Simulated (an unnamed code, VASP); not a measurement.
**One calculation of NaCl, two programs**

INCAR

```
SYSTEM = NaCl
PREC = Accurate
ENCUT = 520
EDIFF = 1E-6
ISMEAR = -1
SIGMA = 0.02
LREAL = .False.
LASPH = .True.
NELM = 80
ALGO = Normal
ISIF = 2
LWAVE = .False.
LCHARG = .True.
GGA = PE
LELF = .True.
LVHAR = .True.
NBANDS = 14
```

KPOINTS

```
regular mesh
0
Gamma
  8 8 8
  0 0 0
```

Contents of POSCAR:

```
NaCl
1.0
    0.0000000000      2.8867797901      2.7729424172
    2.8867797901      0.0000000000      2.7729424172
    2.8867797901      2.8867797901      0.0000000000
Na Cl
1 1
Direct
    0.0000000000      0.0000000000      0.0000000000
    0.5000000000      0.5000000000      0.5000000000
```

Input for the unnamed code:

```yaml
crystal:
  lattice:
    - [0.0, 2.8867797901, 2.7729424172]
    - [2.8867797901, 0.0, 2.7729424172]
    - [2.8867797901, 2.8867797901, 0.0]
  atoms:
    - { symbol: Na, position: [0.0, 0.0, 0.0] }
    - { symbol: Cl, position: [0.5, 0.5, 0.5] }
kpoints:
  mp_grid: { grid: [8, 8, 8] }
  band_path:
    path:
      - [0.0, 0.0, 0.0]
      - [0.5, 0.0, 0.5]
      - [0.625, 0.25, 0.625]
      - [0.375, 0.375, 0.75]
      - [0.5, 0.5, 0.5]
      - [0.5, 0.25, 0.75]
    npoints: 1
hamiltonian:
  xc: pbe
scf:
  occupations: { method: fermi_dirac, width: 0.02 }
  n_extra_bands: 4
output:
  forces: true
  stress: true
  eigenvalues: true
  write_density: true
  write_potential: true
  elf: true
  volumetric_format: npy
```

Change from the starting cell: epitaxial_xy strain +3.0%.

Alike in both runs: task single point; functional PBE; k mesh 8 × 8 × 8; occupations fermi-dirac, width 0.02 eV; no spin polarisation.

```csv
,VASP,unnamed code
version,VASP 6.6.1,unnamed code
potentials or method,"VASP PAW PBE potentials, release 64 (Na_pv, Cl)","plane waves, PAW"
plane-wave cutoff (eV),520,420
valence electrons in the cell,14,16
```

VASP gave:

* gap on the k mesh at the Fermi level (eV): 4.98
* pressure (GPa): 0.1
* traceless stress, the component that is largest in VASP (GPa): 1.04

Q: Estimate the unnamed code's values.

A: gap on the k mesh at the Fermi level (eV): 4.98; pressure (GPa): 0.1; traceless stress, the component that is largest in VASP (GPa): 1.03.

VASP's potentials hold 14 valence electrons a cell and the unnamed code's 16, so a difference there can come from the potentials and not from the codes.

How long it took:

- unnamed code: 1.3 s of wall time on 2 threads of an AMD EPYC 7R13 (Zen 3), started by `dft run input.yaml --threads 2 --pin off --max-ram 29491MiB --backend cpu --events-out ev --progress --plain --runs-dir out`.

Each time is that of a single run on a host shared with other jobs, which can slow it. A time includes anything else that the run computed. The unnamed code was a development build. These times show the scale of the cost.
